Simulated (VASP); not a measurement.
# WC (Pm) in VASP: single point with PBEsol

Aim: the single point of WC with PBEsol.

Program: VASP 6.6.1. These are calculated values, not measurements. Logs are shortened: lines on timing, memory, paths and dates and some standing lists are left out, and cuts for length are marked.

### Step 1. The cell of the first run

The structure is monoclinic, space group Pm (No. 6). The conventional cell has a = 2.901 Å, b = 2.829 Å, c = 2.901 Å, α = 90.00°, β = 120.00°, γ = 90.00°. W (site symmetry m) has 6 C at 2.07 to 2.33 Å within 2.7 Å. C (site symmetry m) has 6 W at 2.07 to 2.33 Å within 2.7 Å.

### Step 2. Single point, PBEsol (atom 1 (W) moved by (-0.200, +0.000) A along x and y)

File INCAR:

```
SYSTEM = WC
  ALGO = Normal
  EDIFF = 1E-7
  ENCUT = 520
  GGA = PS
  ISIF = 2
  ISMEAR = 0
  LASPH = .True.
  LCHARG = .False.
  LREAL = .False.
  LWAVE = .False.
  NBANDS = 16
  NELM = 100
  PREC = Accurate
  SIGMA = 0.15
```

File KPOINTS:

```
k-points
0
Gamma
  18 18 16
  0 0 0
```

File POSCAR:

```
WC
1.0
    2.9005014360      0.0000000000      0.0000000000
   -1.4502507180      2.5119079273      0.0000000000
    0.0000000000      0.0000000000      2.8290000000
W C
1 1
Direct
   -0.0689535945      0.0000000000      0.0000000000
    0.6666666667      0.3333333333      0.5000000000
```

Potentials or basis: VASP PAW PBE potentials, release 64 (W_sv, C).

Launch:

```sh
$ cat potpaw_PBE.64/W_sv/POTCAR potpaw_PBE.64/C/POTCAR > POTCAR
$ mpirun -np 1 vasp_std > vasp.out
```

OUTCAR:

```text
SYSTEM = WC
   EDIFF = 1E-7
   ENCUT = 520
   GGA = PS
   ISIF = 2
   ISMEAR = 0
   LASPH = .True.
   LREAL = .False.
   NELM = 100
   PREC = Accurate

 ion  position               nearest neighbor table
   1  0.931  0.000  0.000-   2 2.07   2 2.07   2 2.20   2 2.20   2 2.33   2 2.33
   2  0.667  0.333  0.500-   1 2.07   1 2.07   1 2.20   1 2.20   1 2.33   1 2.33

  LATTYP: Found a hexagonal cell.
 ALAT       =     2.9005014360
 C/A-ratio  =     0.9753485949

  Lattice vectors:

 A1 = (   2.9005014360,   0.0000000000,   0.0000000000)
 A2 = (  -1.4502507180,   2.5119079273,   0.0000000000)
 A3 = (   0.0000000000,   0.0000000000,   2.8290000000)

Analysis of symmetry for initial positions (statically):
=====================================================================
 Subroutine PRICEL returns:
 Original cell was already a primitive cell.

 Routine SETGRP: Setting up the symmetry group for a
 hexagonal supercell.

 Subroutine GETGRP returns: Found  2 space group operations
 (whereof  2 operations were pure point group operations)
 out of a pool of 24 trial point group operations.

The static configuration has the point symmetry C_1h.

Analysis of symmetry for dynamics (positions and initial velocities):
=====================================================================
 Subroutine PRICEL returns:
 Original cell was already a primitive cell.

 Routine SETGRP: Setting up the symmetry group for a
 hexagonal supercell.

 Subroutine GETGRP returns: Found  2 space group operations
 (whereof  2 operations were pure point group operations)
 out of a pool of 24 trial point group operations.

The dynamic configuration has the point symmetry C_1h.

 Subroutine INISYM returns: Found  2 space group operations
 (whereof  2 operations are pure point group operations),
 and found     1 'primitive' translations

----------------------------------------------------------------------------------------

                                     Primitive cell

  volume of cell :      20.6115

  direct lattice vectors                    reciprocal lattice vectors
     2.900501436  0.000000000  0.000000000     0.344767973  0.199051882  0.000000000
    -1.450250718  2.511907927  0.000000000     0.000000000  0.398103764  0.000000000
     0.000000000  0.000000000  2.829000000     0.000000000  0.000000000  0.353481796

  length of vectors
     2.900501436  2.900501436  2.829000000     0.398103764  0.398103764  0.353481796

  position of ions in fractional coordinates (direct lattice)
     0.931046405  0.000000000  0.000000000
     0.666666667  0.333333333  0.500000000

  ion indices of the primitive-cell ions
   primitive index   ion index
                 1           1
                 2           2

----------------------------------------------------------------------------------------

 KPOINTS: k-points

Automatic generation of k-mesh.
 Grid dimensions read from file:
 generate k-points for:   18   18   16

 Generating k-lattice:

  Cartesian coordinates                     Fractional coordinates (reciprocal lattice)
     0.019153776  0.011058438  0.000000000     0.055555556  0.000000000  0.000000000
     0.000000000  0.022116876  0.000000000     0.000000000  0.055555556  0.000000000
     0.000000000  0.000000000  0.022092612     0.000000000  0.000000000  0.062500000

  Length of vectors
     0.022116876  0.022116876  0.022092612

  Shift w.r.t. Gamma in fractional coordinates (k-lattice)
     0.000000000  0.000000000  0.000000000

 Subroutine IBZKPT returns following result:
 ===========================================

 Found   1476 irreducible k-points:

 Following reciprocal coordinates:
            Coordinates               Weight
  0.000000  0.000000  0.000000      1.000000
  0.055556  0.000000  0.000000      2.000000
  0.000000  0.055556  0.000000      2.000000
 -0.055556  0.055556  0.000000      2.000000
  0.111111  0.000000  0.000000      2.000000
  0.000000  0.111111  0.000000      2.000000
[... 16 lines left out ...]
  0.444444 -0.000000  0.000000      2.000000
  0.000000  0.444444  0.000000      2.000000
 [... further k-points ...]
   k-points           NKPTS =   1476   k-points in BZ     NKDIM =   1476   number of bands    NBANDS=     16
   number of dos      NEDOS =    301   number of ions     NIONS =      2
   total plane-waves  NPLWV =  13824
   dimension x,y,z NGX =    24 NGY =   24 NGZ =   24
   dimension x,y,z NGXF=    48 NGYF=   48 NGZF=   48
   ions per type =               1   1
   NGX,Y,Z   is equivalent  to a cutoff of  13.76, 13.76, 14.10 a.u.
   NGXF,Y,Z  is equivalent  to a cutoff of  27.51, 27.51, 28.21 a.u.
 SYSTEM =  WC
   PREC   = accura    normal or accurate (medium, high low for compatibility)
   ISTART =      0    job   : 0-new  1-cont  2-samecut
   ICHARG =      2    charge: 1-file 2-atom 10-const
   ISPIN  =      1    spin polarized calculation?
   LNONCOLLINEAR =      F non collinear calculations
   LSORBIT =      F    spin-orbit coupling
   LASPH  =      T    aspherical Exc in radial PAW
   ENCUT  =  520.0 eV  38.22 Ry    6.18 a.u.   5.39  5.39  5.26*2*pi/ulx,y,z
   NELM   =    100;   NELMIN=  2; NELMDL= -5     # of ELM steps
   EDIFF  = 0.1E-06   stopping-criterion for ELM
   LREAL  =      F    real-space projection
   EDIFFG = 0.1E-05   stopping-criterion for IOM
   NSW    =      0    number of steps for IOM
   IBRION =     -1    ionic relax: 0-MD 1-quasi-New 2-CG
   NFREE  =      0    steps in history (QN), initial steepest desc. (CG)
   ISIF   =      2    stress and relaxation
   ISYM   =      2    0-nonsym 1-usesym 2-fastsym
   POTIM  = 0.5000    time-step for ionic-motion
   TEBEG  =    0.0;   TEEND  =   0.0 temperature during run
   PSTRESS=    0.0 pullay stress
   NELECT =      18.0000    total number of electrons
   NUPDOWN=      -1.0000    fix difference up-down
   EMIN   =  10.00;   EMAX   =-10.00  energy-range for DOS
   EFERMI =   0.00;   METHOD = LEGACY
   ISMEAR =     0;   SIGMA  =   0.15  broadening in eV -4-tet -1-fermi 0-gaus
   EFERMI_NEDOS =   21; number of points for ismear=-14 and -15
   IALGO  =     38    algorithm
   IMIX   =      4    mixing-type and parameters
     AMIX     =   0.40;   BMIX     =  1.00
     AMIX_MAG =   1.60;   BMIX_MAG =  1.00
  volume/ion in A,a.u.               =      10.31        69.55
  Fermi-wavevector in a.u.,A,eV,Ry     =   1.564813  2.957068 33.315762  2.448639
  Thomas-Fermi vector in A             =   2.667381
   LORBIT       =      0    0 simple, 1 ext, 2 COOP (PROOUT), +10 PAW based schemes
   GGA     = PS    functional components
   LHFCALC =     F    Hartree Fock is set to
   AEXX    =    0.0000 exact exchange contribution
   IVDW    =     0    specifies the selected vdW correction
   LEPSILON=     F    determine dielectric tensor
   LRPA    =     F    only Hartree local field effects (RPA)
 non-spin polarized calculation
 Gauss-broadening in eV      SIGMA  =   0.15
  energy-cutoff  :      520.00
  volume of cell :       20.61
 maximum number of plane-waves:       580
 NGX is ok and might be reduce to    24

 number of electron      18.0000001 magnetization

 Free energy of the ion-electron system (eV)
  ---------------------------------------------------
  ext. energy  EPLUGINS =         0.00000000
  ---------------------------------------------------
  free energy    TOTEN  =       -23.58592884 eV

  energy without entropy =      -23.58278864  energy(sigma->0) =      -23.58435874

 E-fermi :  11.1654     XC(G=0): -13.9548

 val. band max:       11.1646855704   @ k =   0.5000  -0.1111   0.5000
 cond. band min:      11.1683078571   @ k =  -0.2778  -0.3889   0.0625
 fundamental gap:      0.0036222867
 Fermi energy:        11.1654104018

 k-point     1 :       0.0000    0.0000    0.0000
  band No.  band energies     occupation
      1     -62.8529      2.00000
      2     -26.8720      2.00000
      3     -26.7497      2.00000
      4     -26.7366      2.00000
      5      -3.4648      2.00000
      6       6.4459      2.00000
[... 8 lines left out ...]
     15      25.3081      0.00000
     16      26.7281      0.00000

 k-point     2 :       0.0556    0.0000    0.0000
  band No.  band energies     occupation
      1     -62.8511      2.00000
      2     -26.8688      2.00000
      3     -26.7681      2.00000
      4     -26.7503      2.00000
      5      -3.3877      2.00000
      6       6.4898      2.00000
[... 8 lines left out ...]
     15      24.8451      0.00000
     16      27.3148      0.00000

 k-point     3 :       0.0000    0.0556    0.0000
  band No.  band energies     occupation
      1     -62.8511      2.00000
      2     -26.8685      2.00000
      3     -26.7765      2.00000
      4     -26.7426      2.00000
      5      -3.3814      2.00000
      6       6.4796      2.00000
[... 8 lines left out ...]
     15      25.1047      0.00000
     16      26.9458      0.00000

 k-point     4 :      -0.0556    0.0556    0.0000
  band No.  band energies     occupation
      1     -62.8511      2.00000
      2     -26.8684      2.00000
      3     -26.7692      2.00000
      4     -26.7505      2.00000
      5      -3.3773      2.00000
      6       6.4565      2.00000
[... 8 lines left out ...]
     15      25.3069      0.00000
     16      26.9310      0.00000
[... 324 lines left out ...]
 k-point    22 :      -0.3889    0.3889    0.0000
  band No.  band energies     occupation
      1     -62.7991      2.00000
      2     -27.4984      2.00000
      3     -26.9223      2.00000
      4     -26.7650      2.00000
      5      -0.2593      2.00000
      6       3.9341      2.00000
[... 8 lines left out ...]
     15      25.1713      0.00000
     16      28.4981      0.00000

 k-point    23 :       0.4444   -0.0000    0.0000
  band No.  band energies     occupation
      1     -62.7947      2.00000
      2     -27.5384      2.00000
      3     -26.9346      2.00000
      4     -26.7657      2.00000
      5      -0.6348      2.00000
      6       4.5104      2.00000
[... 8 lines left out ...]
     15      24.0408      0.00000
     16      28.0820      0.00000

 k-point    24 :       0.0000    0.4444    0.0000
  band No.  band energies     occupation
      1     -62.7941      2.00000
      2     -27.5658      2.00000
      3     -26.9276      2.00000
      4     -26.7588      2.00000
      5      -0.1452      2.00000
      6       4.0120      2.00000
[... 8 lines left out ...]
     15      23.7137      0.00000
     16      28.0018      0.00000

 [... further k-points ...]

------------------------ aborting loop because EDIFF is reached ----------------------------------------

  FORCE on cell =-STRESS in cart. coord.  units (eV):
  Direction    XX          YY          ZZ          XY          YZ          ZX
  --------------------------------------------------------------------------------------
  -------------------------------------------------------------------------------------
  Total        0.6296304      0.5943310      1.4115798     -1.0662009      0.0000000      0.0000000
  in kB       48.9425386     46.1986455    109.7251716    -82.8781210      0.0000000      0.0000000
  external PRESSURE =      68.2887853 kB  Pullay stress =       0.0000000 kB

 VOLUME and BASIS-vectors are now :
 -----------------------------------------------------------------------------
  energy-cutoff  :      520.00
  volume of cell :       20.61
      direct lattice vectors                 reciprocal lattice vectors
     2.900501436  0.000000000  0.000000000     0.344767973  0.199051882  0.000000000
    -1.450250718  2.511907927  0.000000000     0.000000000  0.398103764  0.000000000
     0.000000000  0.000000000  2.829000000     0.000000000  0.000000000  0.353481796

 POSITION                                       TOTAL-FORCE (eV/Angst)
 -----------------------------------------------------------------------------------
      2.70050      0.00000      0.00000         3.106061     -0.435510      0.000000
      1.45025      0.83730      1.41450        -3.106061      0.435510      0.000000
 -----------------------------------------------------------------------------------
    total drift:                               -0.000008      0.000003      0.000000

  FREE ENERGIE OF THE ION-ELECTRON SYSTEM (eV)
  ---------------------------------------------------
  free  energy   TOTEN  =       -23.5859288429 eV

  energy  without entropy=      -23.5827886355  energy(sigma->0) =      -23.58435874
```

Run time: 2 min. Hardware: 1 thread of Intel Xeon 6975P-C (Granite Rapids), shared host; peak memory 0.55 GiB.

What came out:

```yaml
Free_energy: -23.5859 eV
Pressure: 6.8 GPa
Largest_force: 3.136 eV/Å
Band_gap_on_the_k_mesh: zero (bands 9 and 10 overlap by 1.53 eV)
```

Forces on the atoms (eV/Å):
```
W    3.106 -0.436  0.000
C   -3.106  0.436  0.000
```

Levels at points of the mesh, in eV from the Fermi level:
```csv
k point,band 5,band 6,band 7,band 8,band 9,band 10,band 11,band 12,band 13,band 14
"(0.00, 0.00, 0.00)",-14.63,-4.72,-3.62,-3.00,-0.26,3.03,3.43,3.97,5.58,7.78
"(0.50, 0.00, 0.00)",-11.69,-6.70,-4.03,-3.24,-0.49,1.98,4.62,5.16,5.55,9.76
"(0.00, 0.50, 0.00)",-11.16,-7.25,-4.37,-3.98,0.23,2.12,4.34,5.05,7.34,9.54
"(0.50, 0.50, 0.00)",-10.70,-7.82,-4.41,-3.94,-0.18,2.33,4.13,4.81,8.41,9.51
"(0.00, 0.00, 0.50)",-10.50,-8.83,-3.31,-0.91,-0.76,-0.67,2.53,3.70,6.34,10.09
"(0.50, 0.00, 0.50)",-10.94,-7.06,-5.15,-4.69,0.84,4.34,5.19,6.25,9.30,9.77
"(0.00, 0.50, 0.50)",-11.53,-6.48,-4.64,-3.91,0.01,4.34,5.23,5.34,9.48,9.94
"(0.50, 0.50, 0.50)",-11.89,-6.14,-4.14,-3.81,-0.42,4.39,5.26,6.24,8.93,10.36
```

Caveat: the cell differs from its parent crystal (atom 1 (W) moved by (-0.200, +0.000) A along x and y); the stress differs along the axes, from 5 to 11 GPa; the PAW data sets were made with another functional, which shifts forces and pressure a little; spin-orbit coupling is left out, which moves the levels of the heavy elements.
